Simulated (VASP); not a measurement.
Here is a VASP 6.6.1 calculation.

INCAR

```
SYSTEM = Al15GaO23
ALGO     = Normal         ! electronic algorithm
EDIFF    = 1E-6           ! SCF threshold, eV
ENCUT    = 520            ! plane-wave cutoff, eV
GGA      = PE             ! functional
GGA_COMPAT= .False.      
ISIF     = 2              ! what is computed and relaxed
ISMEAR   = -1             ! smearing method
LASPH    = .True.         ! aspherical terms in the spheres
LCHARG   = .False.        ! write CHGCAR
LREAL    = Auto         
LWAVE    = .False.        ! write WAVECAR
NBANDS   = 123            ! bands
NELECT   = 194.0        
NELM     = 120            ! most SCF steps
PREC     = Accurate       ! precision mode
SIGMA    = 0.01           ! smearing width, eV
```

File KPOINTS:

```
k-points
0
Gamma
  1 1 1
  0 0 0
```

Contents of POSCAR:

```
Al15GaO23
1.0
    2.4039417600      1.3879164200      4.3742070900
   -4.8078835200      2.7758328500      8.7484141900
    0.0000000000     -5.5516656900      8.7484141900
Al Ga O
15 1 23
Direct
    0.7069022284      0.3307134585      0.3003587725
    0.1479672146      0.0722838989      0.0782949068
    0.3741279061      0.1719225713      0.1718285355
    0.6486590714      0.3236955769      0.8240518517
    0.8556788697      0.4244662250      0.9254253285
    0.1364664798      0.0539987020      0.5838169335
    0.3598234678      0.1660673885      0.6956988096
    0.6395279009      0.8275599463      0.3262371079
    0.8502626518      0.9299372327      0.4243018125
    0.1562865620      0.5759234352      0.0680020911
    0.3446935909      0.6805263281      0.1747079679
    0.6477952193      0.8195733036      0.8257430070
    0.8479167808      0.9239093543      0.9311161456
    0.1221713555      0.5772344134      0.5782004999
    0.3469776329      0.6722122131      0.6795365406
    0.8075804526      0.4479287748      0.4235659547
    0.4369751250      0.0298024589      0.3802677815
    0.9420738926      0.1316922028      0.2728057580
    0.0823024199      0.3692947670      0.2274076819
    0.7626167783      0.2134601048      0.0294880724
    0.5603770917      0.4747467119      0.1218796525
    0.4502373230      0.0191209505      0.8844366016
    0.9541417073      0.1361917552      0.7576148719
    0.0598678836      0.3688847490      0.7211774351
    0.7504205670      0.2182792770      0.5265408577
    0.2513698078      0.2850417179      0.9666431208
    0.5408470880      0.4768091596      0.6273411039
    0.4132280763      0.5135208078      0.3827492645
    0.9387177303      0.6360985536      0.2678461016
    0.0499136217      0.8728338410      0.2285014722
    0.7490063938      0.7120263489      0.0378078245
    0.2462283603      0.7832907395      0.4645729217
    0.5555192365      0.9776237031      0.1226798042
    0.4493601844      0.5218197783      0.8777581600
    0.9390199346      0.6278732049      0.7732216768
    0.0460665518      0.8655241522      0.7313086062
    0.7345478187      0.7194140960      0.5358457128
    0.2490672909      0.7857391399      0.9638914512
    0.5416407612      0.9909925698      0.6144424081
```

Potentials or basis: VASP PAW PBE potentials, release 64 (Al, Ga_d, O).

Command:

```sh
$ cat potpaw_PBE.64/Al/POTCAR potpaw_PBE.64/Ga_d/POTCAR potpaw_PBE.64/O/POTCAR > POTCAR
$ mpirun -np 1 vasp_gam > vasp.out
```

(1) Predict the largest force.

Answers

(1) 0.058 eV/Å.

Caveat: the k points lie up to 1.22 Å⁻¹ apart, too coarse for converged energies, forces and pressures; the cell carries a net charge on a neutralising background, which shifts energy and pressure.

Cost: the PBE single point behind this (39 atoms in its input) took 2.9 min on one MPI rank of Intel Xeon (Emerald Rapids). The host was shared with other jobs, which can slow a run.
